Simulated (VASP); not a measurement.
# KC (Cmmm) in VASP: further runs

KC is run at these levels: PBE; tasks: single point, relaxation of cell and atoms.

Everything below comes from runs of VASP 6.6.1. Logs are shortened: lines on timing, memory, paths and dates and some standing lists are left out, and cuts for length are marked.

## 1. The cell of the first run

Symmetry: Cmmm, No. 65, orthorhombic system. Conventional cell: a = 6.039 Å, b = 7.574 Å, c = 3.786 Å, α = 90.00°, β = 90.00°, γ = 90.00°. K (site symmetry m2m) has 8 C at 2.98 to 3.43 Å and 5 K at 3.08 to 3.79 Å within 3.9 Å. Within 1.7 Å of C (site symmetry 2mm) lie 1 C at 1.27 Å.

The cell was generated, and may not be a known phase.

## 2. Single point, PBE

The input, INCAR:

```
SYSTEM = KC
PREC = Accurate
ENCUT = 1300
EDIFF = 1E-6
ISMEAR = 0
SIGMA = 0.2
LREAL = .False.
LASPH = .True.
NELM = 120
ALGO = Normal
ISIF = 2
LWAVE = .False.
LCHARG = .True.
GGA = PE
LELF = .True.
LVHAR = .True.
NBANDS = 21
GGA_COMPAT = .False.
```

The input, KPOINTS:

```
Automatic mesh
0
Gamma
  4 4 6
  0 0 0
```

The input, POSCAR:

```
KC
1.0
    3.7868169782     -3.0196335110      0.0000000000
    3.7868169782      3.0196335110      0.0000000000
    0.0000000000      0.0000000000      3.7861096012
K C
2 2
Direct
    0.2915790679      0.2915790679      0.0000000000
    0.7084209321      0.7084209321      0.0000000000
    0.8951115167      0.1048884833      0.5000000000
    0.1048884833      0.8951115167      0.5000000000
```

Potentials or basis: VASP PAW PBE potentials, release 64 (K_sv, C_h).

The run is started by

```sh
> cat potpaw_PBE.64/K_sv/POTCAR potpaw_PBE.64/C_h/POTCAR > POTCAR
> mpirun -np 1 vasp_std > vasp.out
```

OUTCAR:

```text
SYSTEM = KC
   PREC = Accurate
   ENCUT = 1300
   EDIFF = 1E-6
   ISMEAR = 0
   LREAL = .False.
   LASPH = .True.
   NELM = 120
   ISIF = 2
   GGA = PE

 ion  position               nearest neighbor table
   1  0.292  0.292  0.000-   2 3.08   2 3.08   2 3.16
   2  0.708  0.708  0.000-   1 3.08   1 3.08   1 3.16
   3  0.895  0.105  0.500-   4 1.27
   4  0.105  0.895  0.500-   3 1.27

  LATTYP: Found a base centered orthorhombic cell.
 ALAT       =     6.0392670220
 B/A-ratio  =     1.2540650925
 C/A-ratio  =     0.6269154166

  Lattice vectors:

 A1 = (  -3.7868169782,  -3.0196335110,   0.0000000000)
 A2 = (   3.7868169782,  -3.0196335110,   0.0000000000)
 A3 = (   0.0000000000,   0.0000000000,   3.7861096012)

Analysis of symmetry for initial positions (statically):
=====================================================================
 Subroutine PRICEL returns:
 Original cell was already a primitive cell.

 Routine SETGRP: Setting up the symmetry group for a
 base centered orthorhombic supercell.

 Subroutine GETGRP returns: Found  8 space group operations
 (whereof  8 operations were pure point group operations)
 out of a pool of  8 trial point group operations.

The static configuration has the point symmetry D_2h.

Analysis of symmetry for dynamics (positions and initial velocities):
=====================================================================
 Subroutine PRICEL returns:
 Original cell was already a primitive cell.

 Routine SETGRP: Setting up the symmetry group for a
 base centered orthorhombic supercell.

 Subroutine GETGRP returns: Found  8 space group operations
 (whereof  8 operations were pure point group operations)
 out of a pool of  8 trial point group operations.

The dynamic configuration has the point symmetry D_2h.

 Subroutine INISYM returns: Found  8 space group operations
 (whereof  8 operations are pure point group operations),
 and found     1 'primitive' translations

----------------------------------------------------------------------------------------

                                     Primitive cell

  volume of cell :      86.5868

  direct lattice vectors                    reciprocal lattice vectors
     3.786816978 -3.019633511  0.000000000     0.132037012 -0.165583008  0.000000000
     3.786816978  3.019633511  0.000000000     0.132037012  0.165583008  0.000000000
[... 89 lines left out ...]
   EDIFF  = 0.1E-05   stopping-criterion for ELM
   LREAL  =      F    real-space projection
   EDIFFG = 0.1E-04   stopping-criterion for IOM
   NSW    =      0    number of steps for IOM
   IBRION =     -1    ionic relax: 0-MD 1-quasi-New 2-CG
   NFREE  =      0    steps in history (QN), initial steepest desc. (CG)
   ISIF   =      2    stress and relaxation
   ISYM   =      2    0-nonsym 1-usesym 2-fastsym
   POTIM  = 0.5000    time-step for ionic-motion
   TEBEG  =    0.0;   TEEND  =   0.0 temperature during run
   PSTRESS=    0.0 pullay stress
   NELECT =      26.0000    total number of electrons
   NUPDOWN=      -1.0000    fix difference up-down
   EMIN   =  10.00;   EMAX   =-10.00  energy-range for DOS
   EFERMI =   0.00;   METHOD = LEGACY
   ISMEAR =     0;   SIGMA  =   0.20  broadening in eV -4-tet -1-fermi 0-gaus
   EFERMI_NEDOS =   21; number of points for ismear=-14 and -15
   IALGO  =     38    algorithm
   IMIX   =      4    mixing-type and parameters
     AMIX     =   0.40;   BMIX     =  1.00
     AMIX_MAG =   1.60;   BMIX_MAG =  1.00
  volume/ion in A,a.u.               =      21.65       146.08
  Fermi-wavevector in a.u.,A,eV,Ry     =   1.096265  2.071640 16.351427  1.201796
  Thomas-Fermi vector in A             =   2.232603
   LORBIT       =      0    0 simple, 1 ext, 2 COOP (PROOUT), +10 PAW based schemes
   GGA     = PE    functional components
   LHFCALC =     F    Hartree Fock is set to
   AEXX    =    0.0000 exact exchange contribution
   IVDW    =     0    specifies the selected vdW correction
   LEPSILON=     F    determine dielectric tensor
   LRPA    =     F    only Hartree local field effects (RPA)
 non-spin polarized calculation
 Gauss-broadening in eV      SIGMA  =   0.20
  energy-cutoff  :     1300.00
  volume of cell :       86.59
 maximum number of plane-waves:      9238
 NGX is ok and might be reduce to    60

 number of electron      26.0000000 magnetization

 Free energy of the ion-electron system (eV)
  ---------------------------------------------------
  ext. energy  EPLUGINS =         0.00000000
  ---------------------------------------------------
  free energy    TOTEN  =       -18.94905411 eV

  energy without entropy =      -18.94905411  energy(sigma->0) =      -18.94905411

 E-fermi :   0.9258     XC(G=0):  -8.3200

 val. band max:        0.0405130216   @ k =  -0.2500   0.2500   0.5000
 cond. band min:       3.2318377341   @ k =   0.0000   0.0000   0.5000
 fundamental gap:      3.1913247125
 Fermi energy:         0.9257637445

 k-point     1 :       0.0000    0.0000    0.0000
  band No.  band energies     occupation
      1     -29.7188      2.00000
      2     -29.4667      2.00000
      3     -13.7692      2.00000
      4     -13.4104      2.00000
      5     -13.0045      2.00000
      6     -12.8557      2.00000
[... 565 lines left out ...]
     20       7.8442      0.00000
     21       8.7927      0.00000

 [... further k-points ...]

------------------------ aborting loop because EDIFF is reached ----------------------------------------

  FORCE on cell =-STRESS in cart. coord.  units (eV):
  Direction    XX          YY          ZZ          XY          YZ          ZX
  --------------------------------------------------------------------------------------
  -------------------------------------------------------------------------------------
  Total        0.3361527      0.1926642      0.3781781      0.0000000      0.0000000      0.0000000
  in kB        6.2200720      3.5650026      6.9976989      0.0000000      0.0000000      0.0000000
  external PRESSURE =       5.5942578 kB  Pullay stress =       0.0000000 kB

 VOLUME and BASIS-vectors are now :
 -----------------------------------------------------------------------------
  energy-cutoff  :     1300.00
  volume of cell :       86.59
      direct lattice vectors                 reciprocal lattice vectors
     3.786816978 -3.019633511  0.000000000     0.132037012 -0.165583008  0.000000000
     3.786816978  3.019633511  0.000000000     0.132037012  0.165583008  0.000000000
     0.000000000  0.000000000  3.786109601     0.000000000  0.000000000  0.264123363

 POSITION                                       TOTAL-FORCE (eV/Angst)
 -----------------------------------------------------------------------------------
      2.20831      0.00000      0.00000         0.062253      0.000000      0.000000
      5.36532      0.00000      0.00000        -0.062253      0.000000      0.000000
      3.78682     -2.38618      1.89305         0.000000      0.005452      0.000000
      3.78682      2.38618      1.89305         0.000000     -0.005452      0.000000
 -----------------------------------------------------------------------------------
    total drift:                               -0.000000     -0.000000     -0.000000

  FREE ENERGIE OF THE ION-ELECTRON SYSTEM (eV)
  ---------------------------------------------------
  free  energy   TOTEN  =       -18.9490541125 eV

  energy  without entropy=      -18.9490541125  energy(sigma->0) =      -18.94905411
```

OSZICAR:

```text
N       E                     dE             d eps       ncg     rms          rms(c)
DAV:   1     0.287472510448E+03    0.28747E+03   -0.19203E+04  1176   0.224E+03
DAV:   2     0.803556252260E+01   -0.27944E+03   -0.26048E+03  1256   0.426E+02
DAV:   3    -0.217824493003E+02   -0.29818E+02   -0.29616E+02  1895   0.115E+02
DAV:   4    -0.232842889695E+02   -0.15018E+01   -0.14990E+01  1859   0.192E+01
DAV:   5    -0.233022761026E+02   -0.17987E-01   -0.17981E-01  1752   0.219E+00    0.870E+00
DAV:   6    -0.192686329921E+02    0.40336E+01   -0.79877E+00  1531   0.114E+01    0.473E+00
DAV:   7    -0.189383193358E+02    0.33031E+00   -0.24495E+00  1706   0.807E+00    0.372E+00
DAV:   8    -0.189991720585E+02   -0.60853E-01   -0.61198E-01  1548   0.420E+00    0.150E+00
DAV:   9    -0.189489556178E+02    0.50216E-01   -0.15543E-01  1597   0.194E+00    0.381E-01
DAV:  10    -0.189492308716E+02   -0.27525E-03   -0.28690E-02  1718   0.786E-01    0.139E-01
DAV:  11    -0.189490845904E+02    0.14628E-03   -0.42538E-03  1588   0.332E-01    0.787E-02
DAV:  12    -0.189490570506E+02    0.27540E-04   -0.51075E-04  1709   0.124E-01    0.205E-02
DAV:  13    -0.189490536832E+02    0.33675E-05   -0.53797E-05  1682   0.431E-02    0.125E-02
DAV:  14    -0.189490554575E+02   -0.17744E-05   -0.70103E-06  1519   0.165E-02    0.674E-03
DAV:  15    -0.189490540977E+02    0.13598E-05   -0.63404E-06  1439   0.124E-02    0.127E-03
DAV:  16    -0.189490541125E+02   -0.14832E-07   -0.33069E-07   948   0.421E-03
   1 F= -.18949054E+02 E0= -.18949054E+02  d E =-.139159E-10
```

stdout:

```text
POSCAR found type information on POSCAR K C
 POSCAR found :  2 types and       4 ions
 scaLAPACK will be used
 LDA part: xc-table for (Slater+PW92), standard interpolation
 POSCAR, INCAR and KPOINTS ok, starting setup
 FFT: planning ... GRIDC
 FFT: planning ... GRID_SOFT
 FFT: planning ... GRID
 WAVECAR not read
 entering main loop
```

Run time: 3.3 min. Hardware: 1 thread of Intel Xeon Platinum 8259CL at 2.50GHz (Skylake/Cascade Lake), shared host; peak memory 0.5 GiB.

Results:

```
Free energy            : -18.9491 eV
Pressure               : 0.6 GPa
Largest force          : 0.062 eV/Å
Band gap on the k mesh : 3.19 eV (least direct gap 3.43 eV)
```

Forces in eV/Å, atoms in the order of the input:
```
K    0.062  0.000  0.000
K   -0.062  0.000  0.000
C    0.000  0.005  0.000
C    0.000 -0.005  0.000
```

Stress tensor (GPa, compression positive):
```
0.62 0.00 0.00
0.00 0.36 0.00
0.00 0.00 0.70
```

A k mesh can miss the band edges.

## 3. Single point, PBE

This run uses another cell than the first one, of 21.99 Å³/atom.

The input, INCAR:

```
ALGO = Normal
EDIFF = 1E-6
ENCUT = 1300
GGA = PE
GGA_COMPAT = F
ISIF = 2
ISMEAR = 0
LASPH = T
LCHARG = F
LREAL = F
LWAVE = F
NBANDS = 21
NELM = 120
PREC = Accurate
SIGMA = 0.02
```

The input, KPOINTS:

```
k-points
0
Gamma
  6 6 6
```

The input, POSCAR:

```
KC
1.0
    3.0277279816     -3.8090799866      0.0000000000
    3.0277279816      3.8090799866      0.0000000000
    0.0000000000      0.0000000000      3.8136598050
K C
2 2
Direct
    0.7072716988      0.2927283012      0.0000000000
    0.2927283012      0.7072716988      0.0000000000
    0.8953292608      0.8953292608      0.5000000000
    0.1046707392      0.1046707392      0.5000000000
```

Potentials or basis: VASP PAW PBE potentials, release 64 (K_sv, C_h).

The run is started by

```sh
> cat potpaw_PBE.64/K_sv/POTCAR potpaw_PBE.64/C_h/POTCAR > POTCAR
> mpirun -np 1 vasp_std > vasp.out
```

OUTCAR:

```text
EDIFF = 1E-6
   ENCUT = 1300
   GGA = PE
   ISIF = 2
   ISMEAR = 0
   LASPH = T
   LREAL = F
   NELM = 120
   PREC = Accurate

 ion  position               nearest neighbor table
   1  0.707  0.293  0.000-   2 3.10   2 3.10   2 3.16
   2  0.293  0.707  0.000-   1 3.10   1 3.10   1 3.16
   3  0.895  0.895  0.500-   4 1.27
   4  0.105  0.105  0.500-   3 1.27

[... 776 lines left out ...]

  FORCE on cell =-STRESS in cart. coord.  units (eV):
  Direction    XX          YY          ZZ          XY          YZ          ZX
  --------------------------------------------------------------------------------------
  -------------------------------------------------------------------------------------
  Total        0.0275461      0.0684669      0.0539646     -0.0000000      0.0000000      0.0000000
  in kB        0.5017206      1.2470461      0.9829028     -0.0000000      0.0000000      0.0000000
  external PRESSURE =       0.9105565 kB  Pullay stress =       0.0000000 kB

 VOLUME and BASIS-vectors are now :
 -----------------------------------------------------------------------------
  energy-cutoff  :     1300.00
  volume of cell :       87.96
      direct lattice vectors                 reciprocal lattice vectors
     3.027727982 -3.809079987  0.000000000     0.165140331 -0.131265293  0.000000000
     3.027727982  3.809079987  0.000000000     0.165140331  0.131265293  0.000000000
     0.000000000  0.000000000  3.813659805     0.000000000  0.000000000  0.262215313

 POSITION                                       TOTAL-FORCE (eV/Angst)
 -----------------------------------------------------------------------------------
      3.02773     -1.57903      0.00000         0.000000      0.005574      0.000000
      3.02773      1.57903      0.00000         0.000000     -0.005574     -0.000000
      5.42163      0.00000      1.90683         0.015390      0.000000     -0.000000
      0.63383      0.00000      1.90683        -0.015390      0.000000      0.000000
 -----------------------------------------------------------------------------------
    total drift:                                0.000000      0.000000      0.000000

  FREE ENERGIE OF THE ION-ELECTRON SYSTEM (eV)
  ---------------------------------------------------
  free  energy   TOTEN  =       -18.9529288311 eV

  energy  without entropy=      -18.9529288311  energy(sigma->0) =      -18.95292883
```

OSZICAR:

```text
N       E                     dE             d eps       ncg     rms          rms(c)
DAV:   1     0.290575787404E+03    0.29058E+03   -0.19279E+04  2184   0.223E+03
DAV:   2     0.766356040501E+01   -0.28291E+03   -0.26424E+03  2385   0.437E+02
DAV:   3    -0.220409043465E+02   -0.29704E+02   -0.29517E+02  3553   0.114E+02
DAV:   4    -0.232929916130E+02   -0.12521E+01   -0.12499E+01  3507   0.188E+01
DAV:   5    -0.233114339304E+02   -0.18442E-01   -0.18438E-01  3235   0.213E+00    0.866E+00
DAV:   6    -0.192727083452E+02    0.40387E+01   -0.81054E+00  2819   0.113E+01    0.464E+00
DAV:   7    -0.189429004764E+02    0.32981E+00   -0.24294E+00  3184   0.814E+00    0.362E+00
DAV:   8    -0.190010975245E+02   -0.58197E-01   -0.60604E-01  2887   0.413E+00    0.142E+00
DAV:   9    -0.189529293325E+02    0.48168E-01   -0.15227E-01  3075   0.185E+00    0.370E-01
DAV:  10    -0.189531090052E+02   -0.17967E-03   -0.27941E-02  3182   0.757E-01    0.135E-01
DAV:  11    -0.189529671381E+02    0.14187E-03   -0.43395E-03  2982   0.323E-01    0.846E-02
DAV:  12    -0.189529321073E+02    0.35031E-04   -0.57749E-04  3147   0.126E-01    0.193E-02
DAV:  13    -0.189529284000E+02    0.37073E-05   -0.58033E-05  3058   0.433E-02    0.120E-02
DAV:  14    -0.189529301306E+02   -0.17305E-05   -0.69280E-06  2890   0.164E-02    0.673E-03
DAV:  15    -0.189529288114E+02    0.13192E-05   -0.65581E-06  2679   0.122E-02    0.138E-03
DAV:  16    -0.189529288311E+02   -0.19753E-07   -0.35430E-07  1752   0.428E-03
   1 F= -.18952929E+02 E0= -.18952929E+02  d E =-.280841E-18
```

stdout:

```text
POSCAR found type information on POSCAR K C
 POSCAR found :  2 types and       4 ions
 scaLAPACK will be used
 LDA part: xc-table for (Slater+PW92), standard interpolation
 POSCAR, INCAR and KPOINTS ok, starting setup
 FFT: planning ... GRIDC
 FFT: planning ... GRID_SOFT
 FFT: planning ... GRID
 WAVECAR not read
 entering main loop
```

Run time: 5.1 min. Hardware: 1 thread of AMD EPYC 7R13 (Zen 3), shared host; peak memory 0.58 GiB.

What came out:

```yaml
Free_energy: -18.9529 eV
Pressure: 0.1 GPa
Largest_force: 0.015 eV/Å
Band_gap_on_the_k_mesh: 3.23 eV (least direct gap 3.30 eV)
```

Forces in eV/Å, atoms in the order of the input:
```
K    0.000  0.006  0.000
K    0.000 -0.006  0.000
C    0.015  0.000  0.000
C   -0.015  0.000  0.000
```

A k mesh can miss the band edges.

## 4. Relaxation of cell and atoms, PBE

The input, INCAR:

```
PREC     = Accurate       # precision mode
ENCUT    = 600            # plane-wave cutoff, eV
EDIFF    = 1E-6           # SCF threshold, eV
ISMEAR   = 0              # smearing method
SIGMA    = 0.02           # smearing width, eV
LREAL    = False          # projectors in reciprocal space
LASPH    = True           # aspherical terms in the spheres
NELM     = 100            # most SCF steps
ALGO     = Normal         # electronic algorithm
ISIF     = 3              # what is computed and relaxed
LWAVE    = False          # write WAVECAR
LCHARG   = False          # write CHGCAR
GGA      = PE             # functional
IBRION   = 2              # ionic algorithm
NSW      = 100            # ionic steps
EDIFFG   = -0.01          # ionic threshold
```

The input, KPOINTS:

```
Automatic mesh
0
Gamma
  6 6 6
```

The input, POSCAR:

```
KC
1.0
    3.0196335110     -3.7868169782      0.0000000000
    3.0196335110      3.7868169782      0.0000000000
    0.0000000000      0.0000000000      3.7861096012
K C
2 2
Direct
    0.7084209321      0.2915790679      0.0000000000
    0.2915790679      0.7084209321      0.0000000000
    0.8951115167      0.8951115167      0.5000000000
    0.1048884833      0.1048884833      0.5000000000
```

Potentials or basis: VASP PAW PBE potentials, release 64 (K_sv, C).

The run is started by

```sh
> cat potpaw_PBE.64/K_sv/POTCAR potpaw_PBE.64/C/POTCAR > POTCAR
> mpirun -np 1 vasp_std > vasp.out
```

Run time: 4 min. Hardware: 1 thread of Oxide Virtual Turin-like, shared host; peak memory 0.23 GiB.

It converged, with:

```
Free energy                           : -18.9210 eV
Relaxed volume                        : 22.07 Å³/atom
Relaxed cell                          : a = 4.872 Å, b = 4.872 Å, c = 3.819 Å, α = 90.00°, β = 90.00°, γ = 103.09°
Space group after relaxing (to 0.1 Å) : Cmmm (No. 65)
Energy gained by relaxing             : 0.9 meV/atom
Ionic steps                           : 5
Pressure after relaxing               : 0.0 GPa
Largest force after relaxing          : 0.010 eV/Å
Band gap on the k mesh                : 3.22 eV (least direct gap 3.29 eV)
```

Forces on the atoms (eV/Å):
```
K    0.000  0.010  0.000
K    0.000 -0.010  0.000
C   -0.005  0.000  0.000
C    0.005  0.000  0.000
```

The path:
| step | energy change (eV) | largest force (eV/Å) | pressure (GPa) | volume (Å³) |
| --- | --- | --- | --- | --- |
| 1 | 0.0000 | 0.1277 | 0.62 | 86.59 |
| 2 | 0.0053 | 1.0494 | -0.56 | 87.64 |
| 3 | -0.0008 | 0.1931 | 0.30 | 86.86 |
| 4 | -0.0027 | 0.1018 | 0.16 | 87.52 |
| 5 | -0.0035 | 0.0100 | 0.01 | 88.29 |

Final structure:
```
K C
1.0
     3.02990   -3.81550    0.00000
     3.02990    3.81550    0.00000
     0.00000    0.00000    3.81856
K C
2 2
Direct
  0.70765 0.29235 0.00000
  0.29235 0.70765 0.00000
  0.89528 0.89528 0.50000
  0.10472 0.10472 0.50000
```

Levels at points of the mesh, in eV from the valence-band top:
```tsv
k point	band 11	band 12	band 13	band 14	band 15	band 16
(0.00, 0.00, 0.00)	-1.18	-0.77	-0.22	4.40	5.07	5.54
(0.50, 0.00, 0.00)	-1.07	-0.32	-0.28	3.77	5.22	6.16
(0.50, 0.50, 0.00)	-1.55	-0.33	-0.30	4.89	5.35	5.42
(0.00, 0.00, 0.50)	-1.70	-0.79	-0.29	3.22	3.27	5.33
(0.50, 0.00, 0.50)	-1.41	-0.98	-0.03	3.48	4.73	5.97
(0.50, 0.50, 0.50)	-1.30	-1.09	-0.12	4.55	5.56	6.30
```

A k mesh can miss the band edges.

## 5. Summary

```csv
task,potentials or basis,cell,k mesh,cutoff (eV),smearing,gap on the mesh (eV),pressure (GPa),largest force (eV/Å)
single point,"VASP PAW PBE potentials, release 64 (K_sv, C_h)","a = 4.843, b = 4.843, c = 3.786 Å, angles 90.0, 90.0, 77.1°, 4 atoms, atomic positions A",4 × 4 × 6,1300,gaussian 0.2 eV,3.19,0.6,0.06
single point,"VASP PAW PBE potentials, release 64 (K_sv, C_h)","a = 4.866, b = 4.866, c = 3.814 Å, angles 90.0, 90.0, 103.0°, 4 atoms, atomic positions B",6 × 6 × 6,1300,gaussian 0.02 eV,3.23,0.1,0.02
relaxation of cell and atoms,"VASP PAW PBE potentials, release 64 (K_sv, C)","relaxed from a = 4.843, b = 4.843, c = 3.786 Å, angles 90.0, 90.0, 102.9°, 4 atoms, atomic positions C",6 × 6 × 6,600,gaussian 0.02 eV,3.22,0.0,0.01
```

Alike in all rows: level PBE; no spin polarisation.

Total energies depend on the potentials used, so only differences within one code and one set of settings carry meaning.
